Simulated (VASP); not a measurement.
# FeGe (P6/mmm) in VASP: a series of runs, part 2 of 2

VASP 6.6.1. Earlier steps stand in the parts before.

## 4. Single point, PBE

This run uses another cell than the first one, of 14.10 Å³/atom.

Input file INCAR:

```
PREC     = Accurate       # precision mode
ENCUT    = 520            # plane-wave cutoff, eV
EDIFF    = 1E-7           # SCF threshold, eV
ISMEAR   = 0              # smearing method
SIGMA    = 0.05           # smearing width, eV
LREAL    = F              # projectors in reciprocal space
LASPH    = T              # aspherical terms in the spheres
NELM     = 60             # most SCF steps
ALGO     = Normal         # electronic algorithm
ISIF     = 2              # what is computed and relaxed
LWAVE    = F              # write WAVECAR
LCHARG   = F              # write CHGCAR
GGA      = PE             # functional
NBANDS   = 42             # bands
```

Input file KPOINTS:

```
regular mesh
0
Gamma
  10 10 10
```

Input file POSCAR:

```
FeGe
1.0
    4.9939001526      0.0000000000      0.0000000000
   -2.4969500763      4.3248443961      0.0000000000
    0.0000000000      0.0000000000      3.9158439589
Fe Ge
3 3
Direct
    0.5000000000      0.0000000000      0.0000000000
    0.5000000000      0.5000000000      0.0000000000
    0.0000000000      0.5000000000      0.0000000000
    0.0000000000      0.0000000000      0.0000000000
    0.3333333333      0.6666666667      0.5000000000
    0.6666666667      0.3333333333      0.5000000000
```

Potentials or basis: VASP PAW PBE potentials, release 64 (Fe, Ge_d).

Started as:

```sh
> cat potpaw_PBE.64/Fe/POTCAR potpaw_PBE.64/Ge_d/POTCAR > POTCAR
> mpirun -np 1 vasp_std > vasp.out
```

OUTCAR:

```text
PREC = Accurate
   ENCUT = 520
   EDIFF = 1E-7
   ISMEAR = 0
   LREAL = F
   LASPH = T
   NELM = 60
   ISIF = 2
   GGA = PE

 ion  position               nearest neighbor table
   1  0.500  0.000  0.000-   5 2.43   6 2.43   5 2.43   6 2.43   2 2.50   3 2.50   2 2.50   3 2.50
                             4 2.50   4 2.50
   2  0.500  0.500  0.000-   5 2.43   6 2.43   5 2.43   6 2.43   1 2.50   4 2.50   1 2.50   4 2.50
                             3 2.50   3 2.50
   3  0.000  0.500  0.000-   5 2.43   6 2.43   5 2.43   6 2.43   1 2.50   4 2.50   4 2.50   1 2.50
                             2 2.50   2 2.50
   4  0.000  0.000  0.000-   2 2.50   3 2.50   3 2.50   2 2.50   1 2.50   1 2.50
   5  0.333  0.667  0.500-   1 2.43   1 2.43   3 2.43   3 2.43   2 2.43   2 2.43   6 2.88   6 2.88
                             6 2.88
   6  0.667  0.333  0.500-   1 2.43   1 2.43   3 2.43   3 2.43   2 2.43   2 2.43   5 2.88   5 2.88
                             5 2.88

  LATTYP: Found a hexagonal cell.
 ALAT       =     4.9939001526
 C/A-ratio  =     0.7841254008

  Lattice vectors:

 A1 = (   4.9939001526,   0.0000000000,   0.0000000000)
 A2 = (  -2.4969500763,   4.3248443961,   0.0000000000)
 A3 = (   0.0000000000,   0.0000000000,   3.9158439589)

Analysis of symmetry for initial positions (statically):
=====================================================================
 Subroutine PRICEL returns:
 Original cell was already a primitive cell.

 Routine SETGRP: Setting up the symmetry group for a
 hexagonal supercell.

 Subroutine GETGRP returns: Found 24 space group operations
 (whereof 24 operations were pure point group operations)
 out of a pool of 24 trial point group operations.

The static configuration has the point symmetry D_6h.

Analysis of symmetry for dynamics (positions and initial velocities):
=====================================================================
 Subroutine PRICEL returns:
 Original cell was already a primitive cell.

[... 138 lines left out ...]
  Thomas-Fermi vector in A             =   2.617837
   LORBIT       =      0    0 simple, 1 ext, 2 COOP (PROOUT), +10 PAW based schemes
   GGA     = PE    functional components
   LHFCALC =     F    Hartree Fock is set to
   AEXX    =    0.0000 exact exchange contribution
   IVDW    =     0    specifies the selected vdW correction
   LEPSILON=     F    determine dielectric tensor
   LRPA    =     F    only Hartree local field effects (RPA)
 non-spin polarized calculation
 Gauss-broadening in eV      SIGMA  =   0.05
  energy-cutoff  :      520.00
  volume of cell :       84.57
 maximum number of plane-waves:      2330
 NGX is ok and might be reduce to    40
   NGX = 19   NGY = 19   NGZ = 15

 number of electron      66.0000024 magnetization

 Free energy of the ion-electron system (eV)
  ---------------------------------------------------
  ext. energy  EPLUGINS =         0.00000000
  ---------------------------------------------------
  free energy    TOTEN  =       -38.38452946 eV

  energy without entropy =      -38.36407348  energy(sigma->0) =      -38.37430147

 E-fermi :   6.8986     XC(G=0): -12.2003

 val. band max:        6.8984864986   @ k =   0.0000   0.0000   0.1000
 cond. band min:       6.8986647249   @ k =   0.3000   0.1000   0.1000
 fundamental gap:      0.0001782263
 Fermi energy:         6.8986006105

 k-point     1 :       0.0000    0.0000    0.0000
  band No.  band energies     occupation
      1     -17.8868      2.00000
      2     -17.8051      2.00000
      3     -17.8051      2.00000
      4     -17.6535      2.00000
      5     -17.6535      2.00000
      6     -17.5890      2.00000
[... 1069 lines left out ...]
     41      11.5225      0.00000
     42      11.9095      0.00000

 [... further k-points ...]

------------------------ aborting loop because EDIFF is reached ----------------------------------------

  FORCE on cell =-STRESS in cart. coord.  units (eV):
  Direction    XX          YY          ZZ          XY          YZ          ZX
  --------------------------------------------------------------------------------------
  -------------------------------------------------------------------------------------
  Total        0.0663008      0.0663008      0.0737137     -0.0000000     -0.0000000      0.0000000
  in kB        1.2560108      1.2560108      1.3964434     -0.0000000     -0.0000000      0.0000000
  external PRESSURE =       1.3028217 kB  Pullay stress =       0.0000000 kB

 VOLUME and BASIS-vectors are now :
 -----------------------------------------------------------------------------
  energy-cutoff  :      520.00
  volume of cell :       84.57
      direct lattice vectors                 reciprocal lattice vectors
     4.993900153  0.000000000  0.000000000     0.200244292  0.115611096  0.000000000
    -2.496950076  4.324844396  0.000000000     0.000000000  0.231222192  0.000000000
     0.000000000  0.000000000  3.915843959     0.000000000  0.000000000  0.255372791

 POSITION                                       TOTAL-FORCE (eV/Angst)
 -----------------------------------------------------------------------------------
      2.49695      0.00000      0.00000        -0.000000      0.000000      0.000000
      1.24848      2.16242      0.00000        -0.000000      0.000000      0.000000
     -1.24848      2.16242      0.00000        -0.000000      0.000000      0.000000
      0.00000      0.00000      0.00000        -0.000000      0.000000      0.000000
     -0.00000      2.88323      1.95792         0.000000      0.000000     -0.000000
      2.49695      1.44161      1.95792         0.000000      0.000000      0.000000
 -----------------------------------------------------------------------------------
    total drift:                               -0.000000      0.000000     -0.000000

  FREE ENERGIE OF THE ION-ELECTRON SYSTEM (eV)
  ---------------------------------------------------
  free  energy   TOTEN  =       -38.3845294561 eV

  energy  without entropy=      -38.3640734802  energy(sigma->0) =      -38.37430147
```

It took 8.2 min on 1 thread of Intel Xeon 8259CL, shared host; peak memory 0.38 GiB.

Results:

```yaml
Free_energy: -38.3845 eV
Pressure: 0.1 GPa
Band_gap_on_the_k_mesh: zero (bands 33 and 34 overlap by 0.51 eV)
```

Caveat: the run has no spin polarisation. Spin polarisation is off, so any magnetic state and its effect on volume and gap are missing.

## 5. Single point, PBE (14.38 Å³/atom)

This run uses another cell than the first one, of 14.38 Å³/atom.

Input file INCAR:

```
PREC = Accurate
ENCUT = 520
EDIFF = 1E-7
ISMEAR = 0
SIGMA = 0.05
LREAL = False
LASPH = True
NELM = 80
ALGO = Normal
ISIF = 2
LWAVE = False
LCHARG = True
GGA = PE
LELF = True
LVHAR = True
NBANDS = 42
```

KPOINTS is that of step 4.

POSCAR: that of step 4 with these lines changed.

```diff
@@ -2,5 +2,5 @@
 1.0
-    4.9939001526      0.0000000000      0.0000000000
-   -2.4969500763      4.3248443961      0.0000000000
-    0.0000000000      0.0000000000      3.9158439589
+    5.0269733029      0.0000000000      0.0000000000
+   -2.5134866514      4.3534865844      0.0000000000
+    0.0000000000      0.0000000000      3.9417774561
 Fe Ge
```

Potentials or basis: VASP PAW PBE potentials, release 64 (Fe, Ge_d).

Started as:

```sh
> cat potpaw_PBE.64/Fe/POTCAR potpaw_PBE.64/Ge_d/POTCAR > POTCAR
> mpirun -np 1 vasp_std > vasp.out
```

OUTCAR:

```text
PREC = Accurate
   ENCUT = 520
   EDIFF = 1E-7
   ISMEAR = 0
   LREAL = False
   LASPH = True
   NELM = 80
   ISIF = 2
   GGA = PE

 ion  position               nearest neighbor table
   1  0.500  0.000  0.000-   5 2.45   6 2.45   5 2.45   6 2.45   2 2.51   2 2.51   3 2.51   3 2.51
                             4 2.51   4 2.51
   2  0.500  0.500  0.000-   5 2.45   6 2.45   5 2.45   6 2.45   1 2.51   1 2.51   4 2.51   4 2.51
                             3 2.51   3 2.51
   3  0.000  0.500  0.000-   5 2.45   6 2.45   5 2.45   6 2.45   4 2.51   4 2.51   1 2.51   1 2.51
                             2 2.51   2 2.51
   4  0.000  0.000  0.000-   3 2.51   3 2.51   2 2.51   2 2.51   1 2.51   1 2.51
   5  0.333  0.667  0.500-   1 2.45   1 2.45   3 2.45   3 2.45   2 2.45   2 2.45   6 2.90   6 2.90
                             6 2.90
   6  0.667  0.333  0.500-   1 2.45   1 2.45   3 2.45   3 2.45   2 2.45   2 2.45   5 2.90   5 2.90
                             5 2.90

  LATTYP: Found a hexagonal cell.
 ALAT       =     5.0269733029
 C/A-ratio  =     0.7841254008

  Lattice vectors:

 A1 = (   5.0269733029,   0.0000000000,   0.0000000000)
 A2 = (  -2.5134866514,   4.3534865844,   0.0000000000)
[... 189 lines left out ...]
 fundamental gap:      0.0015377811
 Fermi energy:         6.6875537644

 k-point     1 :       0.0000    0.0000    0.0000
  band No.  band energies     occupation
      1     -18.0961      2.00000
      2     -18.0154      2.00000
      3     -18.0154      2.00000
      4     -17.8619      2.00000
      5     -17.8619      2.00000
      6     -17.7970      2.00000
[... 1069 lines left out ...]
     41      11.2141      0.00000
     42      11.6019      0.00000

 [... further k-points ...]

------------------------ aborting loop because EDIFF is reached ----------------------------------------

  FORCE on cell =-STRESS in cart. coord.  units (eV):
  Direction    XX          YY          ZZ          XY          YZ          ZX
  --------------------------------------------------------------------------------------
  -------------------------------------------------------------------------------------
  Total       -1.6229671     -1.6229671     -1.5721461     -0.0000000      0.0000000     -0.0000000
  in kB      -30.1428574    -30.1428574    -29.1989750     -0.0000000      0.0000000     -0.0000000
  external PRESSURE =     -29.8282299 kB  Pullay stress =       0.0000000 kB

 VOLUME and BASIS-vectors are now :
 -----------------------------------------------------------------------------
  energy-cutoff  :      520.00
  volume of cell :       86.27
      direct lattice vectors                 reciprocal lattice vectors
     5.026973303  0.000000000  0.000000000     0.198926857  0.114850475  0.000000000
    -2.513486651  4.353486584  0.000000000     0.000000000  0.229700949  0.000000000
     0.000000000  0.000000000  3.941777456     0.000000000  0.000000000  0.253692658

 POSITION                                       TOTAL-FORCE (eV/Angst)
 -----------------------------------------------------------------------------------
      2.51349      0.00000      0.00000        -0.000000      0.000000      0.000000
      1.25674      2.17674      0.00000        -0.000000      0.000000      0.000000
     -1.25674      2.17674      0.00000        -0.000000      0.000000      0.000000
      0.00000      0.00000      0.00000        -0.000000      0.000000      0.000000
     -0.00000      2.90232      1.97089         0.000000      0.000000      0.000000
      2.51349      1.45116      1.97089        -0.000000     -0.000000     -0.000000
 -----------------------------------------------------------------------------------
    total drift:                               -0.000000      0.000000     -0.000000

  FREE ENERGIE OF THE ION-ELECTRON SYSTEM (eV)
  ---------------------------------------------------
  free  energy   TOTEN  =       -38.3696973189 eV

  energy  without entropy=      -38.3484470514  energy(sigma->0) =      -38.35907219
```

OSZICAR:

```text
N       E                     dE             d eps       ncg     rms          rms(c)
DAV:   1     0.644615750668E+03    0.64462E+03   -0.29337E+04  8288   0.403E+03
DAV:   2     0.808966739837E+02   -0.56372E+03   -0.53938E+03  7056   0.832E+02
DAV:   3    -0.339133486120E+02   -0.11481E+03   -0.10943E+03  7088   0.244E+02
DAV:   4    -0.419096684719E+02   -0.79963E+01   -0.78386E+01  8474   0.750E+01
DAV:   5    -0.421148754210E+02   -0.20521E+00   -0.20423E+00  8174   0.124E+01    0.202E+01
DAV:   6    -0.454476781316E+02   -0.33328E+01   -0.48748E+01  8732   0.679E+01    0.225E+01
DAV:   7    -0.385933073292E+02    0.68544E+01   -0.24852E+01  8584   0.513E+01    0.493E+00
DAV:   8    -0.384124692064E+02    0.18084E+00   -0.20330E+00  7844   0.908E+00    0.182E+00
DAV:   9    -0.383721097991E+02    0.40359E-01   -0.19737E-01  8512   0.477E+00    0.600E-01
DAV:  10    -0.383698336253E+02    0.22762E-02   -0.17579E-02  8086   0.117E+00    0.253E-01
DAV:  11    -0.383696109891E+02    0.22264E-03   -0.18735E-03  8192   0.368E-01    0.102E-01
DAV:  12    -0.383696540733E+02   -0.43084E-04   -0.38250E-04  8112   0.216E-01    0.431E-02
DAV:  13    -0.383696974533E+02   -0.43380E-04   -0.48871E-05  7832   0.481E-02    0.150E-02
DAV:  14    -0.383696973315E+02    0.12189E-06   -0.80363E-06  8232   0.258E-02    0.563E-03
DAV:  15    -0.383696973614E+02   -0.29973E-07   -0.22368E-06  7826   0.148E-02    0.276E-03
DAV:  16    -0.383696973189E+02    0.42575E-07   -0.17972E-07  5936   0.476E-03
   1 F= -.38369697E+02 E0= -.38359072E+02  d E =-.212503E-01
```

stdout:

```text
POSCAR found type information on POSCAR FeGe
 POSCAR found :  2 types and       6 ions
 scaLAPACK will be used
 LDA part: xc-table for (Slater+PW92), standard interpolation
 POSCAR, INCAR and KPOINTS ok, starting setup
 FFT: planning ... GRIDC
 FFT: planning ... GRID_SOFT
 FFT: planning ... GRID
 WAVECAR not read
 entering main loop
```

Wall time 8.3 min (1 thread of Intel Xeon 8259CL, shared host); peak memory 0.37 GiB.

What came out:

```yaml
Free_energy: -38.3697 eV
Pressure: -3.0 GPa
Band_gap_on_the_k_mesh: zero (bands 33 and 34 overlap by 0.49 eV)
```

Caveat: the run has no spin polarisation. Spin polarisation is off, so any magnetic state and its effect on volume and gap are missing.

## 6. Overview

```tsv
cell	gap on the mesh (eV)	pressure (GPa)
a = 4.927, b = 4.927, c = 3.861 Å, angles 90.0, 90.0, 120.0°, 6 atoms	none	7.6
a = 4.960, b = 4.960, c = 3.890 Å, angles 90.0, 90.0, 120.0°, 6 atoms	none	3.7
a = 4.994, b = 4.994, c = 3.916 Å, angles 90.0, 90.0, 120.0°, 6 atoms	none	0.1
a = 5.027, b = 5.027, c = 3.942 Å, angles 90.0, 90.0, 120.0°, 6 atoms	none	-3.0
```

Alike in all rows: task single point; level PBE; potentials or basis VASP PAW PBE potentials, release 64 (Fe, Ge_d); no spin polarisation; k mesh 10 × 10 × 10; cutoff (eV) 520; smearing gaussian 0.05 eV.

Caveats: the run has no spin polarisation; the cell stands under pressure (at least some runs).

Total energies depend on the potentials used, so only differences within one code and one set of settings carry meaning.
